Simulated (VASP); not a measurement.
# S (P6/mmm) in VASP: notebook, part 2 of 2

VASP 6.6.1. Earlier steps stand in the parts before.

**3. Single point, LDA**

INCAR

```
PREC     = Accurate       # precision mode
ENCUT    = 500            # plane-wave cutoff, eV
EDIFF    = 1E-6           # SCF threshold, eV
ISMEAR   = -1             # smearing method
SIGMA    = 0.05           # smearing width, eV
LREAL    = False          # projectors in reciprocal space
LASPH    = True           # aspherical terms in the spheres
NELM     = 120            # most SCF steps
ALGO     = Normal         # electronic algorithm
ISIF     = 2              # what is computed and relaxed
LWAVE    = False          # write WAVECAR
LCHARG   = False          # write CHGCAR
NBANDS   = 16             # bands
GGA_COMPAT= False
```

KPOINTS

```
Automatic mesh
0
Gamma
  8 8 11
```

POSCAR

```
S
1.0
    4.4388829680      0.0000000000      0.0000000000
   -2.2194414840      3.8441854147      0.0000000000
    0.0000000000      0.0000000000      2.3444626736
S
3
Direct
    0.0000000000      0.0000000000      0.0000000000
    0.3333333333      0.6666666667      0.5000000000
    0.6666666667      0.3333333333      0.5000000000
```

Potentials or basis: VASP PAW LDA potentials, release 64 (S).

Launch:

```console
> cat potpaw_LDA.64/S/POTCAR > POTCAR
> mpirun -np 1 vasp_std > vasp.out
```

OUTCAR:

```text
PREC = Accurate
   ENCUT = 500
   EDIFF = 1E-6
   ISMEAR = -1
   LREAL = False
   LASPH = True
   NELM = 120
   ISIF = 2

 ion  position               nearest neighbor table
   1  0.000  0.000  0.000-
   2  0.333  0.667  0.500-   3 2.56   3 2.56   3 2.56
   3  0.667  0.333  0.500-   2 2.56   2 2.56   2 2.56

  LATTYP: Found a hexagonal cell.
 ALAT       =     4.4388829680
 C/A-ratio  =     0.5281650114

  Lattice vectors:

 A1 = (   4.4388829680,   0.0000000000,   0.0000000000)
 A2 = (  -2.2194414840,   3.8441854147,   0.0000000000)
 A3 = (   0.0000000000,   0.0000000000,   2.3444626736)

Analysis of symmetry for initial positions (statically):
=====================================================================
 Subroutine PRICEL returns:
 Original cell was already a primitive cell.

 Routine SETGRP: Setting up the symmetry group for a
 hexagonal supercell.

 Subroutine GETGRP returns: Found 24 space group operations
 (whereof 24 operations were pure point group operations)
 out of a pool of 24 trial point group operations.

The static configuration has the point symmetry D_6h.

Analysis of symmetry for dynamics (positions and initial velocities):
=====================================================================
 Subroutine PRICEL returns:
 Original cell was already a primitive cell.

 Routine SETGRP: Setting up the symmetry group for a
 hexagonal supercell.

 Subroutine GETGRP returns: Found 24 space group operations
 (whereof 24 operations were pure point group operations)
 out of a pool of 24 trial point group operations.

The dynamic configuration has the point symmetry D_6h.

 Subroutine INISYM returns: Found 24 space group operations
 (whereof 24 operations are pure point group operations),
 and found     1 'primitive' translations

----------------------------------------------------------------------------------------

                                     Primitive cell

  volume of cell :      40.0057

  direct lattice vectors                    reciprocal lattice vectors
     4.438882968  0.000000000  0.000000000     0.225281902  0.130066567  0.000000000
    -2.219441484  3.844185415  0.000000000     0.000000000  0.260133134  0.000000000
     0.000000000  0.000000000  2.344462674     0.000000000  0.000000000  0.426536968

  length of vectors
     4.438882968  4.438882968  2.344462674     0.260133134  0.260133134  0.426536968

  position of ions in fractional coordinates (direct lattice)
     0.000000000  0.000000000  0.000000000
     0.333333333  0.666666667  0.500000000
     0.666666667  0.333333333  0.500000000

  ion indices of the primitive-cell ions
   primitive index   ion index
                 1           1
                 2           2
                 3           3

----------------------------------------------------------------------------------------

 KPOINTS: Automatic mesh

Automatic generation of k-mesh.
 Grid dimensions read from file:
 generate k-points for:    8    8   11

 Generating k-lattice:

  Cartesian coordinates                     Fractional coordinates (reciprocal lattice)
     0.028160238  0.016258321  0.000000000     0.125000000  0.000000000  0.000000000
     0.000000000  0.032516642  0.000000000     0.000000000  0.125000000  0.000000000
     0.000000000  0.000000000  0.038776088     0.000000000  0.000000000  0.090909091

  Length of vectors
     0.032516642  0.032516642  0.038776088

  Shift w.r.t. Gamma in fractional coordinates (k-lattice)
     0.000000000  0.000000000  0.000000000

 Subroutine IBZKPT returns following result:
 ===========================================

 Found     60 irreducible k-points:

 Following reciprocal coordinates:
            Coordinates               Weight
  0.000000  0.000000  0.000000      1.000000
  0.125000  0.000000  0.000000      6.000000
  0.250000  0.000000  0.000000      6.000000
  0.375000  0.000000  0.000000      6.000000
  0.500000  0.000000  0.000000      3.000000
  0.125000  0.125000  0.000000      6.000000
[... 16 lines left out ...]
  0.250000  0.000000  0.181818     12.000000
  0.375000  0.000000  0.181818     12.000000
 [... further k-points ...]
   k-points           NKPTS =     60   k-points in BZ     NKDIM =     60   number of bands    NBANDS=     16
   number of dos      NEDOS =    301   number of ions     NIONS =      3
   total plane-waves  NPLWV =  18432
   dimension x,y,z NGX =    32 NGY =   32 NGZ =   18
   dimension x,y,z NGXF=    64 NGYF=   64 NGZF=   36
   ions per type =               3
   NGX,Y,Z   is equivalent  to a cutoff of  11.98, 11.98, 12.76 a.u.
   NGXF,Y,Z  is equivalent  to a cutoff of  23.97, 23.97, 25.53 a.u.
 SYSTEM =  unknown system
   PREC   = accura    normal or accurate (medium, high low for compatibility)
   ISTART =      0    job   : 0-new  1-cont  2-samecut
   ICHARG =      2    charge: 1-file 2-atom 10-const
   ISPIN  =      1    spin polarized calculation?
   LNONCOLLINEAR =      F non collinear calculations
   LSORBIT =      F    spin-orbit coupling
   LASPH  =      T    aspherical Exc in radial PAW
   ENCUT  =  500.0 eV  36.75 Ry    6.06 a.u.   8.09  8.09  4.27*2*pi/ulx,y,z
   NELM   =    120;   NELMIN=  2; NELMDL= -5     # of ELM steps
   EDIFF  = 0.1E-05   stopping-criterion for ELM
   LREAL  =      F    real-space projection
   EDIFFG = 0.1E-04   stopping-criterion for IOM
   NSW    =      0    number of steps for IOM
   IBRION =     -1    ionic relax: 0-MD 1-quasi-New 2-CG
   NFREE  =      0    steps in history (QN), initial steepest desc. (CG)
   ISIF   =      2    stress and relaxation
   ISYM   =      2    0-nonsym 1-usesym 2-fastsym
   POTIM  = 0.5000    time-step for ionic-motion
   TEBEG  =    0.0;   TEEND  =   0.0 temperature during run
   PSTRESS=    0.0 pullay stress
   NELECT =      18.0000    total number of electrons
   NUPDOWN=      -1.0000    fix difference up-down
   EMIN   =  10.00;   EMAX   =-10.00  energy-range for DOS
   EFERMI =   0.00;   METHOD = LEGACY
   ISMEAR =    -1;   SIGMA  =   0.05  broadening in eV -4-tet -1-fermi 0-gaus
   EFERMI_NEDOS =   21; number of points for ismear=-14 and -15
   IALGO  =     38    algorithm
   IMIX   =      4    mixing-type and parameters
     AMIX     =   0.40;   BMIX     =  1.00
     AMIX_MAG =   1.60;   BMIX_MAG =  1.00
  volume/ion in A,a.u.               =      13.34        89.99
  Fermi-wavevector in a.u.,A,eV,Ry     =   1.254465  2.370595 21.411250  1.573682
  Thomas-Fermi vector in A             =   2.388269
   LORBIT       =      0    0 simple, 1 ext, 2 COOP (PROOUT), +10 PAW based schemes
   GGA     = CA    functional components
   LHFCALC =     F    Hartree Fock is set to
   AEXX    =    0.0000 exact exchange contribution
   IVDW    =     0    specifies the selected vdW correction
   LEPSILON=     F    determine dielectric tensor
   LRPA    =     F    only Hartree local field effects (RPA)
 non-spin polarized calculation
  energy-cutoff  :      500.00
  volume of cell :       40.01
 maximum number of plane-waves:      1029
   NGX = 17   NGY = 17   NGZ =  9

 number of electron      18.0000002 magnetization

 Free energy of the ion-electron system (eV)
  ---------------------------------------------------
  ext. energy  EPLUGINS =         0.00000000
  ---------------------------------------------------
  free energy    TOTEN  =       -11.46764766 eV

  energy without entropy =      -11.45429414  energy(sigma->0) =      -11.46097090

 E-fermi :  10.2226     XC(G=0): -12.1127

 val. band max:       10.1884710895   @ k =   0.3750   0.1250   0.4545
 cond. band min:      10.2516535196   @ k =   0.2500   0.2500   0.1818
 fundamental gap:      0.0631824302
 Fermi energy:        10.2226482690

 k-point     1 :       0.0000    0.0000    0.0000
  band No.  band energies     occupation
      1      -8.6485      2.00000
      2      -3.1362      2.00000
      3      -2.9177      2.00000
      4       2.9346      2.00000
      5       2.9346      2.00000
      6       3.3580      2.00000
[... 8 lines left out ...]
     15      22.3374      0.00000
     16      22.3374      0.00000
[... 419 lines left out ...]
 k-point    24 :       0.3750    0.0000    0.1818
  band No.  band energies     occupation
      1      -6.6465      2.00000
      2      -4.6664      2.00000
      3      -3.0751      2.00000
      4       1.8649      2.00000
      5       5.2349      2.00000
      6       7.9878      2.00000
[... 8 lines left out ...]
     15      21.3277      0.00000
     16      22.4406      0.00000

 [... further k-points ...]

------------------------ aborting loop because EDIFF is reached ----------------------------------------

  FORCE on cell =-STRESS in cart. coord.  units (eV):
  Direction    XX          YY          ZZ          XY          YZ          ZX
  --------------------------------------------------------------------------------------
  -------------------------------------------------------------------------------------
  Total        3.7343308      3.7343308      3.6563531     -0.0000000     -0.0000000      0.0000000
  in kB      149.5553735    149.5553735    146.4324639     -0.0000000     -0.0000000      0.0000000
  external PRESSURE =     148.5144036 kB  Pullay stress =       0.0000000 kB

 VOLUME and BASIS-vectors are now :
 -----------------------------------------------------------------------------
  energy-cutoff  :      500.00
  volume of cell :       40.01
      direct lattice vectors                 reciprocal lattice vectors
     4.438882968  0.000000000  0.000000000     0.225281902  0.130066567  0.000000000
    -2.219441484  3.844185415  0.000000000     0.000000000  0.260133134  0.000000000
     0.000000000  0.000000000  2.344462674     0.000000000  0.000000000  0.426536968

 POSITION                                       TOTAL-FORCE (eV/Angst)
 -----------------------------------------------------------------------------------
      0.00000      0.00000      0.00000        -0.000000      0.000000      0.000000
     -0.00000      2.56279      1.17223        -0.000000      0.000000      0.000000
      2.21944      1.28140      1.17223         0.000000     -0.000000      0.000000
 -----------------------------------------------------------------------------------
    total drift:                               -0.000000      0.000000      0.000000

  FREE ENERGIE OF THE ION-ELECTRON SYSTEM (eV)
  ---------------------------------------------------
  free  energy   TOTEN  =       -11.4676476583 eV

  energy  without entropy=      -11.4542941362  energy(sigma->0) =      -11.46097090
```

It took 23 s on 1 thread of AMD EPYC 7R43 (Zen 3), shared host; peak memory 0.11 GiB.

What came out:

```yaml
Free_energy: -11.4676 eV
Pressure: 14.9 GPa
Band_gap_on_the_k_mesh: zero (bands 9 and 10 overlap by 6.10 eV)
```

Levels at points of the mesh, in eV from the Fermi level:
```
           k point  band 5  band 6  band 7  band 8  band 9  band 10  band 11  band 12  band 13  band 14
(0.00, 0.00, 0.00)   -7.29   -6.86   -6.86    2.81    2.81     3.27     6.12     6.46     8.15    10.49
(0.50, 0.00, 0.00)   -4.09   -3.75   -1.24   -1.13   -0.22     4.53     4.78     5.93     6.07     9.88
```

Caveat: the cell stands under pressure.

The gap in the log of VASP goes by the Fermi energy; the results here count the filled bands.